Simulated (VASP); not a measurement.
# Mg3Te2O (P6/mmm) in VASP: single point with PBE

Aim: the single point of Mg3Te2O with PBE.

All numbers are computed with VASP 6.6.1; they aren't measurements. Logs are shortened: lines on timing, memory, paths and dates and some standing lists are left out, and cuts for length are marked.

### Step 1. The cell of the first run

It takes space group P6/mmm (No. 191, hexagonal). Conventional cell: a = 6.037 Å, b = 6.037 Å, c = 4.151 Å, α = 90.00°, β = 90.00°, γ = 120.00°. Mg (site symmetry mmm) has 2 Te at 1.74 Å within 2.3 Å. Te (site symmetry -6m2) has 3 Mg at 1.74 Å within 2.3 Å. Within 4.2 Å of O (site symmetry 6/mmm) lie 6 Mg at 3.02 Å and 6 Te at 3.49 Å and 2 O at 4.15 Å.

The cell was generated, and may not be a known phase.

### Step 2. Single point, PBE

Contents of INCAR:

```
PREC     = Accurate       # precision mode
ENCUT    = 600            # plane-wave cutoff, eV
EDIFF    = 1E-6           # SCF threshold, eV
ISMEAR   = 0              # smearing method
SIGMA    = 0.1            # smearing width, eV
LREAL    = F              # projectors in reciprocal space
LASPH    = T              # aspherical terms in the spheres
NELM     = 120            # most SCF steps
ALGO     = Normal         # electronic algorithm
ISIF     = 2              # what is computed and relaxed
LWAVE    = F              # write WAVECAR
LCHARG   = F              # write CHGCAR
GGA      = PE             # functional
NBANDS   = 21             # bands
GGA_COMPAT= F
```

Contents of KPOINTS:

```
regular mesh
0
Gamma
  3 3 4
```

Contents of POSCAR:

```
Mg3Te2O
1.0
    6.0367047700      0.0000000000      0.0000000000
   -3.0183523900      5.2279396900      0.0000000000
    0.0000000000      0.0000000000      4.1514766100
Mg Te O
3 2 1
Direct
    0.5000000000      0.0000000000      0.0000000000
    0.0000000000      0.5000000000      0.0000000000
    0.5000000000      0.5000000000      0.0000000000
    0.3333333300      0.6666666700      0.0000000000
    0.6666666700      0.3333333300      0.0000000000
    0.0000000000      0.0000000000      0.0000000000
```

Potentials or basis: VASP PAW PBE potentials, release 64 (Mg, Te, O).

Started as:

```bash
> cat potpaw_PBE.64/Mg/POTCAR potpaw_PBE.64/Te/POTCAR potpaw_PBE.64/O/POTCAR > POTCAR
> mpirun -np 1 vasp_std > vasp.out
```

OUTCAR:

```text
PREC = Accurate
   ENCUT = 600
   EDIFF = 1E-6
   ISMEAR = 0
   LREAL = F
   LASPH = T
   NELM = 120
   ISIF = 2
   GGA = PE

 ion  position               nearest neighbor table
   1  0.500  0.000  0.000-   4 1.74   5 1.74   2 3.02   2 3.02   3 3.02   3 3.02
   2  0.000  0.500  0.000-   4 1.74   5 1.74   3 3.02   3 3.02   1 3.02   1 3.02
   3  0.500  0.500  0.000-   4 1.74   5 1.74   2 3.02   2 3.02   1 3.02   1 3.02
   4  0.333  0.667  0.000-   2 1.74   1 1.74   3 1.74   5 3.49   5 3.49   5 3.49
   5  0.667  0.333  0.000-   2 1.74   1 1.74   3 1.74   4 3.49   4 3.49   4 3.49
   6  0.000  0.000  0.000-

 -----------------------------------------------------------------------------
|                                                                             |
|           W    W    AA    RRRRR   N    N  II  N    N   GGGG   !!!           |
|           W    W   A  A   R    R  NN   N  II  NN   N  G    G  !!!           |
|           W    W  A    A  R    R  N N  N  II  N N  N  G       !!!           |
|           W WW W  AAAAAA  RRRRR   N  N N  II  N  N N  G  GGG   !            |
|           WW  WW  A    A  R   R   N   NN  II  N   NN  G    G                |
|           W    W  A    A  R    R  N    N  II  N    N   GGGG   !!!           |
|                                                                             |
|     The distance between some ions is very small. Please check the          |
|     nearest-neighbor list in the OUTCAR file.                               |
|     I HOPE YOU KNOW WHAT YOU ARE DOING!                                     |
|                                                                             |
 -----------------------------------------------------------------------------

  LATTYP: Found a hexagonal cell.
 ALAT       =     6.0367047700
 C/A-ratio  =     0.6877057547

  Lattice vectors:

 A1 = (   6.0367047700,   0.0000000000,   0.0000000000)
 A2 = (  -3.0183523900,   5.2279396900,   0.0000000000)
 A3 = (   0.0000000000,   0.0000000000,   4.1514766100)

Analysis of symmetry for initial positions (statically):
=====================================================================
 Subroutine PRICEL returns:
 Original cell was already a primitive cell.

 Routine SETGRP: Setting up the symmetry group for a
 hexagonal supercell.

 Subroutine GETGRP returns: Found 24 space group operations
 (whereof 24 operations were pure point group operations)
 out of a pool of 24 trial point group operations.

The static configuration has the point symmetry D_6h.

Analysis of symmetry for dynamics (positions and initial velocities):
=====================================================================
 Subroutine PRICEL returns:
 Original cell was already a primitive cell.

 Routine SETGRP: Setting up the symmetry group for a
 hexagonal supercell.

 Subroutine GETGRP returns: Found 24 space group operations
 (whereof 24 operations were pure point group operations)
 out of a pool of 24 trial point group operations.

The dynamic configuration has the point symmetry D_6h.

 Subroutine INISYM returns: Found 24 space group operations
 (whereof 24 operations are pure point group operations),
 and found     1 'primitive' translations

----------------------------------------------------------------------------------------

                                     Primitive cell

  volume of cell :     131.0186

  direct lattice vectors                    reciprocal lattice vectors
     6.036704770  0.000000000  0.000000000     0.165653289  0.095639971  0.000000000
    -3.018352390  5.227939690  0.000000000     0.000000000  0.191279942  0.000000000
     0.000000000  0.000000000  4.151476610     0.000000000  0.000000000  0.240878149

  length of vectors
     6.036704770  6.036704776  4.151476610     0.191279942  0.191279942  0.240878149

  position of ions in fractional coordinates (direct lattice)
     0.500000000  0.000000000  0.000000000
     0.000000000  0.500000000  0.000000000
     0.500000000  0.500000000  0.000000000
     0.333333330  0.666666670  0.000000000
     0.666666670  0.333333330  0.000000000
     0.000000000  0.000000000  0.000000000

  ion indices of the primitive-cell ions
   primitive index   ion index
                 1           1
                 2           2
                 3           3
                 4           4
                 5           5
                 6           6

----------------------------------------------------------------------------------------

 KPOINTS: regular mesh

Automatic generation of k-mesh.
 Grid dimensions read from file:
 generate k-points for:    3    3    4

 Generating k-lattice:

  Cartesian coordinates                     Fractional coordinates (reciprocal lattice)
     0.055217763  0.031879990  0.000000000     0.333333333  0.000000000  0.000000000
     0.000000000  0.063759981  0.000000000     0.000000000  0.333333333  0.000000000
     0.000000000  0.000000000  0.060219537     0.000000000  0.000000000  0.250000000

  Length of vectors
     0.063759981  0.063759981  0.060219537

  Shift w.r.t. Gamma in fractional coordinates (k-lattice)
     0.000000000  0.000000000  0.000000000

 Subroutine IBZKPT returns following result:
 ===========================================

 Found      9 irreducible k-points:

 Following reciprocal coordinates:
            Coordinates               Weight
  0.000000  0.000000  0.000000      1.000000
  0.333333  0.000000  0.000000      6.000000
  0.333333  0.333333  0.000000      2.000000
  0.000000  0.000000  0.250000      2.000000
  0.333333  0.000000  0.250000     12.000000
  0.333333  0.333333  0.250000      4.000000
  0.000000  0.000000  0.500000      1.000000
  0.333333  0.000000  0.500000      6.000000
  0.333333  0.333333  0.500000      2.000000
   k-points           NKPTS =      9   k-points in BZ     NKDIM =      9   number of bands    NBANDS=     21
   number of dos      NEDOS =    301   number of ions     NIONS =      6
   total plane-waves  NPLWV =  82944
   dimension x,y,z NGX =    48 NGY =   48 NGZ =   36
   dimension x,y,z NGXF=    96 NGYF=   96 NGZF=   72
   ions per type =               3   2   1
   NGX,Y,Z   is equivalent  to a cutoff of  13.22, 13.22, 14.42 a.u.
   NGXF,Y,Z  is equivalent  to a cutoff of  26.44, 26.44, 28.83 a.u.
 SYSTEM =  unknown system
   PREC   = accura    normal or accurate (medium, high low for compatibility)
   ISTART =      0    job   : 0-new  1-cont  2-samecut
   ICHARG =      2    charge: 1-file 2-atom 10-const
   ISPIN  =      1    spin polarized calculation?
   LNONCOLLINEAR =      F non collinear calculations
   LSORBIT =      F    spin-orbit coupling
   LASPH  =      T    aspherical Exc in radial PAW
   ENCUT  =  600.0 eV  44.10 Ry    6.64 a.u.  12.06 12.06  8.29*2*pi/ulx,y,z
   NELM   =    120;   NELMIN=  2; NELMDL= -5     # of ELM steps
   EDIFF  = 0.1E-05   stopping-criterion for ELM
   LREAL  =      F    real-space projection
   EDIFFG = 0.1E-04   stopping-criterion for IOM
   NSW    =      0    number of steps for IOM
   IBRION =     -1    ionic relax: 0-MD 1-quasi-New 2-CG
   NFREE  =      0    steps in history (QN), initial steepest desc. (CG)
   ISIF   =      2    stress and relaxation
   ISYM   =      2    0-nonsym 1-usesym 2-fastsym
   POTIM  = 0.5000    time-step for ionic-motion
   TEBEG  =    0.0;   TEEND  =   0.0 temperature during run
   PSTRESS=    0.0 pullay stress
   NELECT =      24.0000    total number of electrons
   NUPDOWN=      -1.0000    fix difference up-down
   EMIN   =  10.00;   EMAX   =-10.00  energy-range for DOS
   EFERMI =   0.00;   METHOD = LEGACY
   ISMEAR =     0;   SIGMA  =   0.10  broadening in eV -4-tet -1-fermi 0-gaus
   EFERMI_NEDOS =   21; number of points for ismear=-14 and -15
   IALGO  =     38    algorithm
   IMIX   =      4    mixing-type and parameters
     AMIX     =   0.40;   BMIX     =  1.00
     AMIX_MAG =   1.60;   BMIX_MAG =  1.00
  volume/ion in A,a.u.               =      21.84       147.36
  Fermi-wavevector in a.u.,A,eV,Ry     =   0.929753  1.756978 11.761427  0.864440
  Thomas-Fermi vector in A             =   2.056069
   LORBIT       =      0    0 simple, 1 ext, 2 COOP (PROOUT), +10 PAW based schemes
   GGA     = PE    functional components
   LHFCALC =     F    Hartree Fock is set to
   AEXX    =    0.0000 exact exchange contribution
   IVDW    =     0    specifies the selected vdW correction
   LEPSILON=     F    determine dielectric tensor
   LRPA    =     F    only Hartree local field effects (RPA)
 non-spin polarized calculation
 Gauss-broadening in eV      SIGMA  =   0.10
  energy-cutoff  :      600.00
  volume of cell :      131.02
 maximum number of plane-waves:      4392
   NGX = 25   NGY = 25   NGZ = 17

 number of electron      24.0000006 magnetization

 Free energy of the ion-electron system (eV)
  ---------------------------------------------------
  ext. energy  EPLUGINS =         0.00000000
  ---------------------------------------------------
  free energy    TOTEN  =        34.05841220 eV

  energy without entropy =       34.06948162  energy(sigma->0) =       34.06394691

 E-fermi :   5.2734     XC(G=0):  -8.4264

 val. band max:        5.2692376970   @ k =   0.0000   0.0000   0.0000
 cond. band min:       5.3464191818   @ k =   0.3333   0.0000   0.5000
 fundamental gap:      0.0771814848
 Fermi energy:         5.2734276172

 k-point     1 :       0.0000    0.0000    0.0000
  band No.  band energies     occupation
      1     -10.4923      2.00000
      2      -9.3732      2.00000
      3      -8.4469      2.00000
      4      -1.4947      2.00000
      5      -1.4947      2.00000
      6       0.1094      2.00000
[... 13 lines left out ...]
     20      10.6353      0.00000
     21      10.6353      0.00000

 k-point     2 :       0.3333    0.0000    0.0000
  band No.  band energies     occupation
      1     -10.1164      2.00000
      2      -9.4614      2.00000
      3      -8.9330      2.00000
      4      -1.8091      2.00000
      5      -1.1414      2.00000
      6       0.2838      2.00000
[... 13 lines left out ...]
     20      10.5249      0.00000
     21      10.9280      0.00000

 k-point     3 :       0.3333    0.3333    0.0000
  band No.  band energies     occupation
      1      -9.5563      2.00000
      2      -9.5284      2.00000
      3      -9.5284      2.00000
      4      -1.8276      2.00000
      5      -0.4154      2.00000
      6      -0.4154      2.00000
[... 13 lines left out ...]
     20      10.1019      0.00000
     21      10.1019      0.00000

 k-point     4 :       0.0000    0.0000    0.2500
  band No.  band energies     occupation
      1     -10.3796      2.00000
      2      -9.3488      2.00000
      3      -8.3330      2.00000
      4      -1.3162      2.00000
      5      -1.3162      2.00000
      6      -1.0600      2.00000
[... 13 lines left out ...]
     20      10.9584      0.00000
     21      11.3065      0.00000

 k-point     5 :       0.3333    0.0000    0.2500
  band No.  band energies     occupation
      1     -10.0073      2.00000
      2      -9.4312      2.00000
      3      -8.8160      2.00000
      4      -1.6276      2.00000
      5      -0.9754      2.00000
      6      -0.8248      2.00000
[... 13 lines left out ...]
     20      10.5140      0.00000
     21      10.9095      0.00000

 k-point     6 :       0.3333    0.3333    0.2500
  band No.  band energies     occupation
      1      -9.5443      2.00000
      2      -9.4051      2.00000
      3      -9.4051      2.00000
      4      -1.6378      2.00000
      5      -0.5097      2.00000
      6      -0.5097      2.00000
[... 13 lines left out ...]
     20      10.6984      0.00000
     21      11.5659      0.00000

 k-point     7 :       0.0000    0.0000    0.5000
  band No.  band energies     occupation
      1     -10.2615      2.00000
      2      -9.3194      2.00000
      3      -8.2104      2.00000
      4      -1.9091      2.00000
      5      -1.1162      2.00000
      6      -1.1162      2.00000
[... 13 lines left out ...]
     20      11.5391      0.00000
     21      11.6101      0.00000

 k-point     8 :       0.3333    0.0000    0.5000
  band No.  band energies     occupation
      1      -9.8970      2.00000
      2      -9.3925      2.00000
      3      -8.6892      2.00000
      4      -1.6464      2.00000
      5      -1.4233      2.00000
      6      -0.8191      2.00000
[... 13 lines left out ...]
     20      10.9320      0.00000
     21      11.8685      0.00000

 k-point     9 :       0.3333    0.3333    0.5000
  band No.  band energies     occupation
      1      -9.5322      2.00000
      2      -9.2718      2.00000
      3      -9.2718      2.00000
      4      -1.4199      2.00000
      5      -1.2590      2.00000
      6      -1.2590      2.00000
[... 13 lines left out ...]
     20      11.2911      0.00000
     21      12.5827      0.00000

------------------------ aborting loop because EDIFF is reached ----------------------------------------

  FORCE on cell =-STRESS in cart. coord.  units (eV):
  Direction    XX          YY          ZZ          XY          YZ          ZX
  --------------------------------------------------------------------------------------
  -------------------------------------------------------------------------------------
  Total      150.9434575    150.9434578      1.9561017     -0.0000001      0.0000000      0.0000000
  in kB     1845.8303182   1845.8303210     23.9204258     -0.0000018      0.0000000      0.0000000
  external PRESSURE =    1238.5270217 kB  Pullay stress =       0.0000000 kB

 VOLUME and BASIS-vectors are now :
 -----------------------------------------------------------------------------
  energy-cutoff  :      600.00
  volume of cell :      131.02
      direct lattice vectors                 reciprocal lattice vectors
     6.036704770  0.000000000  0.000000000     0.165653289  0.095639971  0.000000000
    -3.018352390  5.227939690  0.000000000     0.000000000  0.191279942  0.000000000
     0.000000000  0.000000000  4.151476610     0.000000000  0.000000000  0.240878149

 POSITION                                       TOTAL-FORCE (eV/Angst)
 -----------------------------------------------------------------------------------
      3.01835      0.00000      0.00000         0.000000      0.000000     -0.000000
     -1.50918      2.61397      0.00000         0.000000      0.000000     -0.000000
      1.50918      2.61397      0.00000         0.000000      0.000000     -0.000000
     -0.00000      3.48529      0.00000         0.000000      0.000000      0.000000
      3.01835      1.74265      0.00000        -0.000000      0.000000     -0.000000
      0.00000      0.00000      0.00000         0.000000      0.000000     -0.000000
 -----------------------------------------------------------------------------------
    total drift:                               -0.000000      0.000000      0.000000

  FREE ENERGIE OF THE ION-ELECTRON SYSTEM (eV)
  ---------------------------------------------------
  free  energy   TOTEN  =        34.0584121981 eV

  energy  without entropy=       34.0694816164  energy(sigma->0) =       34.06394691
```

Wall time 41 s (1 thread of Intel Xeon 8481C, shared host); peak memory 0.29 GiB.

What came out:

```
Free energy            : 34.0584 eV
Pressure               : 123.9 GPa
Band gap on the k mesh : 0.08 eV (least direct gap 0.12 eV)
```

Levels at points of the mesh, in eV from the valence-band top:
```
           k point  band 8  band 9  band 10  band 11  band 12  band 13  band 14  band 15  band 16  band 17
(0.00, 0.00, 0.00)   -5.07   -4.27    -0.28    -0.28     0.00     0.12     3.13     3.61     3.61     3.75
(0.00, 0.00, 0.50)   -4.79   -4.79    -0.48    -0.21    -0.21     0.40     0.40     2.83     2.83     3.22
```

Caveat: atoms lie so close that the PAW spheres overlap strongly, which falsifies energies and pressures; the stress differs along the axes, from 2 to 185 GPa; semilocal functionals underestimate gaps, and a narrow one can read as zero; spin-orbit coupling is left out, which moves the levels of the heavy elements.
